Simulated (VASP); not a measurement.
# SrLi16Nb15O47 (a cell with a defect) in VASP: further runs, part 2 of 2

VASP 6.6.1. Earlier steps stand in the parts before.

## 3. Single point, PBE

The input, INCAR:

```
PREC     = Accurate       # precision mode
ENCUT    = 520            # plane-wave cutoff, eV
EDIFF    = 1E-6           # SCF threshold, eV
ISMEAR   = 0              # smearing method
SIGMA    = 0.01           # smearing width, eV
LREAL    = Auto         
LASPH    = True           # aspherical terms in the spheres
NELM     = 80             # most SCF steps
ALGO     = Normal         # electronic algorithm
ISIF     = 2              # what is computed and relaxed
LWAVE    = False          # write WAVECAR
LCHARG   = False          # write CHGCAR
GGA      = PE             # functional
NBANDS   = 312            # bands
NELECT   = 536.0
```

The input, KPOINTS:

```
Automatic mesh
0
Gamma
  1 1 1
```

The input, POSCAR:

```
SrLi16Nb15O47
1.0
    5.1899002700      2.9963903200      9.3444465000
   -5.1899002700      2.9963903200      9.3444465000
    0.0000000000     -5.9927806400      9.3444465000
Li Sr Nb O
16 1 15 47
Direct
    0.3584123206      0.3558276316      0.3607900084
    0.0968105204      0.0888337810      0.1254108026
    0.3672242968      0.3670742314      0.8904800802
    0.1038873521      0.1098892447      0.6163174761
    0.3655440916      0.8504131541      0.3591034437
    0.1127363756      0.6127929036      0.1043462718
    0.3560659083      0.8503835406      0.8598319383
    0.0707916610      0.6368206917      0.5984074099
    0.8510043615      0.3546655707      0.3645072620
    0.6057802239      0.1074752911      0.1120397333
    0.8616363704      0.3496935524      0.8676038968
    0.6152265648      0.1073656845      0.6023020634
    0.8664363347      0.8554348411      0.3573886603
    0.6087628776      0.6122137031      0.1063086904
    0.8568000955      0.8639697959      0.8576907154
    0.6009010298      0.6000990093      0.6112690010
    0.4704879109      0.4843806185      0.5235428245
    0.2457135988      0.2472358575      0.2554588632
    0.4994501372      0.4978384611      0.9999212655
    0.2456035265      0.2330259729      0.7637676841
    0.5044711343      0.9956103290      0.4975667143
    0.2632978942      0.7410754977      0.2473745810
    0.4950704015      1.0064708682      0.9961894851
    0.2452992027      0.7600398141      0.7483286606
    0.9989966500      0.4999469853      0.4997689481
    0.7447079218      0.2475612497      0.2573325013
    1.0017269246      0.5079782461      0.9906798850
    0.7546606457      0.2436720883      0.7540525136
    1.0002737018      0.9987788805      0.4985348351
    0.7467802943      0.7440484370      0.2502533443
    0.9911633235      0.9956285613      1.0149141277
    0.7429756419      0.7533648340      0.7517164465
    0.1407493101      0.3202342611      0.4442906122
    0.3203290158      0.4434297178      0.1383785582
    0.4426512924      0.1421553257      0.3245620557
    0.1982164930      0.0665302686      0.3922933671
    0.3955021856      0.1902120543      0.0761472830
    0.0752478051      0.3845393717      0.1896467982
    0.1627845398      0.3447018652      0.9056136335
    0.4472801077      0.1551827815      0.8094858599
    0.2040592088      0.0554710107      0.8886358680
    0.3934111792      0.2148161100      0.5681276544
    0.0759963639      0.3897152300      0.6948968829
    0.1396895982      0.8155253053      0.4519041784
    0.3128302086      0.9633448264      0.1234528514
    0.4389891641      0.6728482482      0.2867137114
    0.1984159527      0.5664766221      0.3981062610
    0.3853010971      0.6945554881      0.0642571958
    0.0700169652      0.8911233669      0.1942725149
    0.1371594101      0.8217028754      0.9488257825
    0.3180134514      0.9525318397      0.6439273631
    0.4477438714      0.6382076214      0.8203164117
    0.1988416792      0.5737541785      0.8875711268
    0.3815525963      0.7146702160      0.5703872717
    0.0638422520      0.8955987003      0.6991223669
    0.6772943936      0.2893122750      0.4310260812
    0.8343162269      0.4407023239      0.1241120402
    0.9615491131      0.1299173794      0.3142835283
    0.6969843266      0.0614004782      0.3848108169
    0.9036250948      0.1893520667      0.0688098661
    0.5693342555      0.3917745802      0.1963932134
    0.6441232234      0.3161689323      0.9528134764
    0.8241051553      0.4445133539      0.6407760221
    0.9448139762      0.1407510966      0.8262700246
    0.6975655789      0.0664477727      0.8913824841
    0.8921564909      0.1954817732      0.5701051219
    0.5695576041      0.3848927252      0.7203455503
    0.6319625037      0.8175010300      0.4470386675
    0.8135652634      0.9432575780      0.1451267733
    0.9466248781      0.6395321700      0.3204514189
    0.7050999055      0.5659699009      0.3851423906
    0.8923837496      0.6935052576      0.0657098141
    0.5697668959      0.8867489681      0.1916860831
    0.6358972476      0.8265070934      0.9402771093
    0.8195518192      0.9462139904      0.6367791460
    0.9435180374      0.6472294736      0.8137354008
    0.6943672989      0.5729889230      0.8903829913
    0.8853801825      0.6969123913      0.5709989978
    0.5663767767      0.8953077613      0.6941066609
```

Potentials or basis: VASP PAW PBE potentials, release 64 (Li_sv, Sr_sv, Nb_sv, O).

Command:

```sh
$ cat potpaw_PBE.64/Li_sv/POTCAR potpaw_PBE.64/Sr_sv/POTCAR potpaw_PBE.64/Nb_sv/POTCAR potpaw_PBE.64/O/POTCAR > POTCAR
$ mpirun -np 1 vasp_gam > vasp.out
```

Run time: 7.1 min. Hardware: 1 thread of AMD EPYC 9R45 (Zen 5), shared host; peak memory 1.1 GiB.

The run converged. Its results:

```
Free energy   : -616.3480 eV
Largest force : 0.090 eV/Å
```

Forces on the atoms (eV/Å):
```
Li  -0.002  0.004 -0.009
Li  -0.004  0.017  0.004
Li   0.005 -0.004 -0.017
Li   0.000  0.002 -0.004
Li  -0.009  0.007 -0.005
Li   0.002 -0.006 -0.002
Li   0.002  0.002 -0.007
Li   0.023 -0.008  0.010
Li   0.004  0.003  0.002
Li  -0.005  0.002 -0.004
Li  -0.005 -0.002 -0.007
Li  -0.001 -0.010 -0.003
Li   0.000 -0.002 -0.009
Li   0.010  0.007 -0.001
Li   0.001  0.000 -0.008
Li   0.002  0.002 -0.005
Sr  -0.024 -0.079 -0.035
Nb   0.007  0.015  0.035
Nb   0.000 -0.005  0.022
Nb  -0.018  0.014  0.041
Nb  -0.007 -0.003  0.041
Nb  -0.018  0.010  0.009
Nb  -0.007  0.006  0.037
Nb  -0.009 -0.016  0.045
Nb   0.011  0.000  0.018
Nb   0.017  0.010  0.008
Nb   0.003 -0.001  0.041
Nb  -0.007  0.000  0.033
Nb   0.007 -0.003  0.044
Nb  -0.001  0.026  0.051
Nb  -0.015  0.024  0.021
Nb  -0.006  0.006  0.031
O   -0.007  0.006 -0.009
O    0.008 -0.001 -0.006
O   -0.008 -0.006 -0.010
O   -0.007 -0.013 -0.014
O    0.006 -0.022 -0.001
O   -0.003  0.015 -0.014
O    0.017  0.019 -0.026
O   -0.005 -0.010 -0.011
O    0.000 -0.027 -0.016
O   -0.003 -0.008 -0.006
O    0.005  0.007 -0.002
O    0.002  0.011 -0.010
O    0.003 -0.010 -0.022
O   -0.025  0.042 -0.011
O   -0.008 -0.004 -0.001
O    0.006 -0.012  0.001
O    0.006  0.009 -0.005
O   -0.007  0.014 -0.003
O    0.006 -0.005 -0.015
O   -0.009 -0.004 -0.012
O   -0.021 -0.003 -0.002
O   -0.020  0.016  0.025
O    0.004  0.011 -0.007
O    0.057  0.022 -0.019
O    0.005 -0.017 -0.019
O   -0.019 -0.003 -0.015
O   -0.019  0.008  0.002
O    0.010 -0.013 -0.010
O    0.002  0.007 -0.005
O   -0.002  0.013 -0.013
O    0.008 -0.009 -0.017
O    0.011 -0.022  0.001
O   -0.012 -0.008 -0.007
O    0.005 -0.008 -0.006
O    0.022 -0.017  0.031
O    0.019  0.017 -0.025
O    0.014  0.003 -0.004
O   -0.010 -0.003 -0.012
O    0.014 -0.002  0.000
O    0.004 -0.012 -0.008
O   -0.002  0.014 -0.011
O   -0.001  0.008 -0.014
O    0.007 -0.008 -0.015
O   -0.010 -0.007 -0.010
O   -0.008 -0.003 -0.010
O   -0.001 -0.007 -0.012
O    0.007  0.006 -0.002
```

Levels at points of the mesh, in eV from the Fermi level:
```
           k point  band 264  band 265  band 266  band 267  band 268  band 269  band 270  band 271  band 272  band 273
(0.00, 0.00, 0.00)     -0.42     -0.36     -0.31     -0.29     -0.19      3.00      3.23      3.32      3.34      3.39
```

Caveat: the k points lie up to 0.73 Å⁻¹ apart; the cell carries a net charge on a neutralising background, which shifts energy and pressure; the cell is charged against a uniform background, so pressure and absolute levels hang on convention.

## 4. Single point, PBE

The input, INCAR:

```
SYSTEM = SrLi16Nb15O47
PREC     = Accurate       ! precision mode
ENCUT    = 520            ! plane-wave cutoff, eV
EDIFF    = 1E-6           ! SCF threshold, eV
ISMEAR   = -1             ! smearing method
SIGMA    = 0.01           ! smearing width, eV
LREAL    = Auto         
LASPH    = .TRUE.         ! aspherical terms in the spheres
NELM     = 100            ! most SCF steps
ALGO     = Normal         ! electronic algorithm
ISIF     = 2              ! what is computed and relaxed
LWAVE    = .FALSE.        ! write WAVECAR
LCHARG   = .FALSE.        ! write CHGCAR
GGA      = PE             ! functional
NELECT   = 534.0        
NBANDS   = 312            ! bands
```

The input, KPOINTS:

```
regular mesh
0
G
  1 1 1
  0 0 0
```

The input, POSCAR:

```
SrLi16Nb15O47
1.0
    5.1899002700      2.9963903200      9.3444465000
   -5.1899002700      2.9963903200      9.3444465000
    0.0000000000     -5.9927806400      9.3444465000
Li Sr Nb O
16 1 15 47
Direct
    0.3531630638      0.3578101004      0.3657879125
    0.1096825588      0.1010880591      0.0972227824
    0.3728224855      0.3554710367      0.8846930627
    0.1061020423      0.1167073772      0.6223718504
    0.3634978294      0.8508205837      0.3555555886
    0.1072180371      0.6054882924      0.1097717157
    0.3609147602      0.8546648460      0.8528399606
    0.0731671326      0.6389704056      0.5939912673
    0.8765979370      0.3606578020      0.3710510885
    0.6040110748      0.1063538789      0.1148831083
    0.8663659439      0.3567320873      0.8538663255
    0.6099254207      0.0942552879      0.6170587359
    0.8691424065      0.8579113461      0.3542175811
    0.6040125977      0.6203904089      0.1027312212
    0.8485002129      0.8570966520      0.8723785786
    0.6171018154      0.5926072393      0.6058630292
    0.5018053108      0.4704699042      0.5057265146
    0.2461901248      0.2462030332      0.2558590278
    0.4947182841      0.5006935802      1.0013891340
    0.2469250605      0.2368491155      0.7616568174
    0.5035017455      0.9917664086      0.4980900738
    0.2610080033      0.7479563627      0.2427860541
    0.4946323157      1.0072488435      0.9976201974
    0.2604679324      0.7392863865      0.7498545812
    1.0002402581      0.5030364054      0.4968774500
    0.7456420269      0.2479877961      0.2355229612
    0.9950730173      0.5020262645      0.9964895591
    0.7532096662      0.2434620868      0.7621540819
    0.9998447988      0.9861551948      0.5334320793
    0.7480750102      0.7455900879      0.2474530398
    0.9994467606      0.9846552278      1.0104224200
    0.7433783381      0.7515945413      0.7517132643
    0.1414356121      0.3220303448      0.4435381585
    0.3183292105      0.4465299371      0.1366372262
    0.4393941545      0.1434416441      0.3262954822
    0.1894829518      0.0706933597      0.3886656631
    0.3959204874      0.1905980684      0.0774839452
    0.0741746521      0.3872951941      0.1898847518
    0.1461040733      0.3262300102      0.9293837181
    0.4437955523      0.1643282884      0.8120356230
    0.2059153108      0.0580120606      0.8800805927
    0.4031958020      0.2274259167      0.5644275326
    0.0807867076      0.3947518269      0.6898084573
    0.1254328962      0.8373443746      0.4403481620
    0.3106744570      0.9661483578      0.1229854173
    0.4329610326      0.6735697843      0.2896452626
    0.1918268791      0.5768670630      0.3933454458
    0.3832430461      0.6990411326      0.0602970929
    0.0668449514      0.9049535484      0.1861609902
    0.1375743452      0.8127967280      0.9491073852
    0.3183933211      0.9492117767      0.6408505566
    0.4466238840      0.6387466361      0.8154601073
    0.2018439623      0.5639202049      0.8824930104
    0.3769299930      0.7064208735      0.5668241660
    0.0631521223      0.8860111950      0.7076155437
    0.7319020444      0.2518170847      0.4289939237
    0.8212113019      0.4447415099      0.1282074929
    0.8986436981      0.1667537313      0.3538046888
    0.6976887600      0.0667680817      0.3731626199
    0.9014005047      0.1980867923      0.0607259909
    0.5595475526      0.3977235458      0.2013497639
    0.6422326448      0.3180603959      0.9560342629
    0.8264678334      0.4450184820      0.6429565131
    0.9470401025      0.1411162400      0.8281910329
    0.6966706223      0.0663570147      0.8950345029
    0.8981321254      0.1927560388      0.5788980213
    0.5738986246      0.3851142605      0.7171950830
    0.6311394585      0.8162176312      0.4463910262
    0.8156903838      0.9419537700      0.1422437979
    0.9458921358      0.6415618303      0.3192217424
    0.7115061663      0.5637095233      0.3852102692
    0.8927469335      0.6900786818      0.0664803059
    0.5688696158      0.8856501733      0.1920529305
    0.6326766831      0.8286305078      0.9403326856
    0.8155259348      0.9448017904      0.6478766408
    0.9431824482      0.6424742542      0.8157131645
    0.6902668792      0.5748677018      0.8905909841
    0.8838059692      0.7006066950      0.5700062347
    0.5677072665      0.9004180462      0.6883017292
```

Command:

```sh
$ cat potpaw_PBE.64/Li_sv/POTCAR potpaw_PBE.64/Sr_sv/POTCAR potpaw_PBE.64/Nb_sv/POTCAR potpaw_PBE.64/O/POTCAR > POTCAR
$ mpirun -np 1 vasp_gam > vasp.out
```

Run time: 7.9 min. Hardware: 1 thread of AMD EPYC 9R45 (Zen 5), shared host; peak memory 1.1 GiB.

The run converged. Its results:

```
Free energy   : -624.3504 eV
Largest force : 0.218 eV/Å
```

Forces in eV/Å, atoms in the order of the input:
```
Li   0.001 -0.002 -0.002
Li  -0.010 -0.010  0.004
Li  -0.006  0.010 -0.006
Li   0.005  0.000 -0.004
Li  -0.003 -0.001  0.002
Li   0.001 -0.008  0.001
Li  -0.004  0.003 -0.008
Li   0.014 -0.001  0.007
Li   0.000  0.000 -0.008
Li  -0.001  0.001 -0.006
Li  -0.002  0.000 -0.008
Li  -0.009  0.007  0.003
Li   0.006  0.000 -0.006
Li   0.012 -0.002 -0.007
Li   0.000  0.007 -0.003
Li  -0.004  0.001 -0.001
Sr   0.004 -0.058 -0.052
Nb   0.008 -0.006  0.034
Nb  -0.003  0.000  0.043
Nb  -0.009  0.013  0.043
Nb  -0.001 -0.007  0.042
Nb  -0.032  0.007  0.010
Nb   0.024 -0.002  0.032
Nb  -0.009 -0.045  0.053
Nb   0.019  0.004  0.035
Nb  -0.003 -0.015  0.025
Nb   0.031  0.003  0.038
Nb   0.027  0.009  0.034
Nb  -0.006  0.005  0.039
Nb  -0.006  0.020  0.038
Nb   0.002  0.013  0.049
Nb  -0.007  0.001  0.048
O   -0.009  0.011 -0.006
O    0.008 -0.002 -0.010
O   -0.021  0.002 -0.015
O   -0.009 -0.007 -0.012
O    0.006 -0.017 -0.008
O   -0.008  0.018 -0.015
O   -0.008  0.008 -0.014
O   -0.008 -0.015  0.001
O    0.000 -0.028 -0.026
O    0.001  0.006 -0.014
O   -0.011  0.017 -0.011
O    0.007  0.011 -0.014
O    0.009 -0.011 -0.009
O   -0.037  0.046 -0.014
O   -0.008 -0.004 -0.012
O    0.008 -0.017 -0.007
O    0.010  0.002 -0.011
O    0.009  0.011 -0.020
O    0.005 -0.005 -0.007
O   -0.014 -0.004 -0.016
O   -0.018  0.010 -0.008
O   -0.012  0.023 -0.001
O    0.005  0.025 -0.012
O   -0.157 -0.084 -0.018
O    0.006 -0.012 -0.010
O    0.199  0.087  0.013
O   -0.011 -0.009 -0.011
O    0.014  0.008 -0.020
O   -0.011  0.012 -0.016
O   -0.001  0.002 -0.008
O    0.004 -0.011 -0.017
O   -0.007 -0.007 -0.008
O   -0.013  0.002 -0.009
O    0.003 -0.008 -0.010
O    0.005 -0.019  0.029
O    0.012  0.014 -0.015
O    0.010 -0.010 -0.008
O   -0.014  0.002 -0.014
O    0.018  0.010  0.012
O    0.006 -0.014 -0.003
O   -0.001  0.007 -0.013
O   -0.013  0.007 -0.010
O    0.004 -0.002 -0.016
O   -0.006 -0.004 -0.018
O   -0.007 -0.008 -0.012
O    0.009 -0.004 -0.015
O    0.008  0.011 -0.010
```

Levels at points of the mesh, in eV from the Fermi level:
```
           k point  band 265  band 266  band 267  band 268  band 269  band 270
(0.00, 0.00, 0.00)     -0.53     -0.50     -0.41      2.74      2.92      3.10
```

Caveat: the k points lie up to 0.73 Å⁻¹ apart; the cell carries a net charge on a neutralising background, which shifts energy and pressure; the cell is charged against a uniform background, so pressure and absolute levels hang on convention.
